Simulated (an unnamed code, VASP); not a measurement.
# Two plane-wave programs on BAs

Contents of INCAR:

```
SYSTEM = BAs
PREC = Accurate
ENCUT = 420
EDIFF = 1E-6
ISMEAR = 0
SIGMA = 0.04
LREAL = .False.
LASPH = .True.
NELM = 120
ALGO = Normal
ISIF = 2
LWAVE = .False.
LCHARG = .False.
LDIPOL = .True.
IDIPOL = 3
DIPOL = 0.5 0.5 0.649
GGA = PE
NBANDS = 11
GGA_COMPAT = .False.
NELMDL = -8
```

KPOINTS

```
regular mesh
0
Gamma
  12 12 1
  0 0 0
```

File POSCAR:

```
BAs
1.0
    3.3872458982      0.0000000000      0.0000000000
   -1.6936229491      2.9334409967      0.0000000000
    0.0000000000      0.0000000000     21.0600000000
B As
1 1
Direct
    0.3333333333      0.6666666667      0.6492616897
    0.0000000000      0.0000000000      0.6488043103
```

Input for the unnamed code:

```yaml
crystal:
  lattice:
    - [3.3872452756, 0.0, 0.0]
    - [-1.6936226378, 2.9334404575, 0.0]
    - [0.0, 0.0, 21.06]
  atoms:
    - { symbol: B, position: [0.3333333333, 0.6666666667, 0.6492616867] }
    - { symbol: As, position: [0.0, 0.0, 0.6488043114] }
basis:
  ecutwfc: 420
kpoints:
  mp_grid: { grid: [12, 12, 1] }
hamiltonian:
  xc: pbe
  pseudopotentials: { kind: paw, paw: { folder: soft_1 } }
scf:
  occupations: { method: gaussian, width: 0.04 }
  n_extra_bands: 6
  max_iter: 160
output:
  forces: true
  eigenvalues: true
  write_density: true
  write_potential: true
  elf: true
  volumetric_format: npy
efield:
  axis: 3
  dipole_correction: true
```

Alike in both runs: task single point; functional PBE; k mesh 12 × 12 × 1; occupations gaussian, width 0.04 eV; no spin polarisation.

```csv
,VASP,unnamed code
version,VASP 6.6.1,unnamed code
potentials or method,"VASP PAW PBE potentials, release 64 (B, As), cutoff 420 eV","scalar-relativistic, plane waves, PAW"
valence electrons in the cell,8,18
```

```tsv
	VASP	unnamed code	unnamed code less VASP
gap on the k mesh at the Fermi level (eV)	0.75	0.76	+0.009
least direct gap on the mesh (eV)	0.75	0.76	+0.009
rms of the force components (eV/Å)	0.006	0.007	+0.0003
```

Atom by atom the forces differ by 0.000 eV/Å (rms over components). VASP's potentials hold 8 valence electrons a cell and the unnamed code's 18, so a difference there can come from the potentials and not from the codes. The unnamed code's warnings: xc potential rough in thin density.

How long it took:

- unnamed code: 3.5 s of wall time on 2 threads of an Intel Xeon Platinum 8259CL (Skylake/Cascade Lake), started by `dft run input.yaml --threads 2 --pin off --max-ram 5120MiB --backend cpu --events-out ev --progress --plain --runs-dir out`.

Each run was timed once on a host shared with other jobs, which can slow it. A run may also have computed things that aren't shown. The unnamed code was a development build. These times show the scale of the cost.
